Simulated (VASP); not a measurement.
Co: single point with r2SCAN

Co:

```
Co
1.0
     2.28181    0.00000    0.00000
     0.00000    2.28181    0.00000
     0.00000    0.00000    2.28181
Co
1
Cartesian
  0.0000 0.0000 0.0000
```

This cell differs from its parent crystal: volume scaled by 1.04.

- Program: VASP 6.6.1
- Task: single point
- Functional: r2SCAN
- Potentials or basis: VASP PAW PBE potentials, release 64 (Co)
- Cutoff: 520 eV
- k mesh: 16 × 16 × 16
- Occupations: fermi-dirac, width 0.1 eV
- Spin: no spin polarisation

| Property | Result |
| --- | --- |
| Pressure | -7.1 GPa |

Levels at points of the mesh, in eV from the Fermi level:
```
           k point  band 2  band 3  band 4  band 5  band 6  band 7
(0.00, 0.00, 0.00)   -3.73   -3.73    0.49    0.49    0.49   21.40
(0.50, 0.00, 0.00)   -3.16   -1.20   -0.85   -0.85    0.61    5.07
(0.50, 0.50, 0.00)   -2.68   -0.58   -0.58    1.42    5.84    5.84
(0.50, 0.50, 0.50)   -3.34   -3.34    1.49    1.49   13.46   13.46
```

Run time: 72 s on 1 thread of AMD EPYC 7R13 Processor (Zen 3) (shared host), peak memory 0.1 GiB.

Caveat: the PAW data sets were made with another functional, which shifts forces and pressure a little; the run has no spin polarisation. Spin polarisation is off, so any magnetic state and its effect on volume and gap are missing.
